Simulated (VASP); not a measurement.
A run of VASP 6.6.1 is set up as follows.

Contents of POSCAR:

```
SiO2
1.0
   -2.4010072434      2.4010072434      3.6468985013
    2.4010072434     -2.4010072434      3.6468985013
    2.4010072434      2.4010072434     -3.6468985013
Si O
2 4
Direct
    0.0000000000      0.0000000000      0.0000000000
    0.7500000000      0.2500000000      0.5000000000
    0.9939483662      0.6250000000      0.8689483662
    0.3750000000      0.2439483662      0.3689483662
    0.7560516338      0.1250000000      0.1310516338
    0.8750000000      0.0060516338      0.6310516338
```

INCAR.step1

```
SYSTEM = SiO2
PREC = Accurate
ENCUT = 520
ISMEAR = 0
SIGMA = 0.02
LREAL = .FALSE.
LASPH = .TRUE.
NELM = 80
NBANDS = 25
GGA = PE
ALGO = Normal
EDIFF = 1E-4
LWAVE = .TRUE.
LCHARG = .FALSE.
```

File INCAR.step2:

```
SYSTEM = SiO2
PREC = Accurate
ENCUT = 520
EDIFF = 1E-6
ISMEAR = 0
SIGMA = 0.02
LREAL = .FALSE.
LASPH = .TRUE.
NELM = 80
ALGO = Normal
ISIF = 2
LWAVE = .FALSE.
LCHARG = .FALSE.
METAGGA = R2SCAN
LMIXTAU = .TRUE.
NBANDS = 25
ISTART = 1
```

File KPOINTS:

```
regular mesh
0
G
  8 8 8
  0 0 0
```

Potentials or basis: VASP PAW PBE potentials, release 64 (Si, O).

Command:

```console
$ cat potpaw_PBE.64/Si/POTCAR potpaw_PBE.64/O/POTCAR > POTCAR
$ cp INCAR.step1 INCAR
$ mpirun -np 1 vasp_std > vasp.out
$ cp INCAR.step2 INCAR
$ mpirun -np 1 vasp_std > vasp.out
```

Q: Predict the pressure.

A: 1.8 GPa.

Q: What does it give for the band gap on the k mesh?

A: 6.80 eV.

Q: Estimate the largest force.

A: 0.008 eV/Å.

Forces on the atoms (eV/Å):
```
Si   0.000  0.000  0.000
Si   0.000  0.000  0.000
O    0.000  0.008  0.000
O    0.008  0.000  0.000
O    0.000 -0.008  0.000
O   -0.008  0.000  0.000
```

Caveat: the PAW data sets were made with another functional, which shifts forces and pressure a little. A k mesh can miss the band edges.

Time and hardware: the r2SCAN single point behind this (6 atoms in its input) took 5.1 min on one MPI rank of Intel Xeon Platinum 8488C (Sapphire Rapids). The host was shared, so the time is rough.
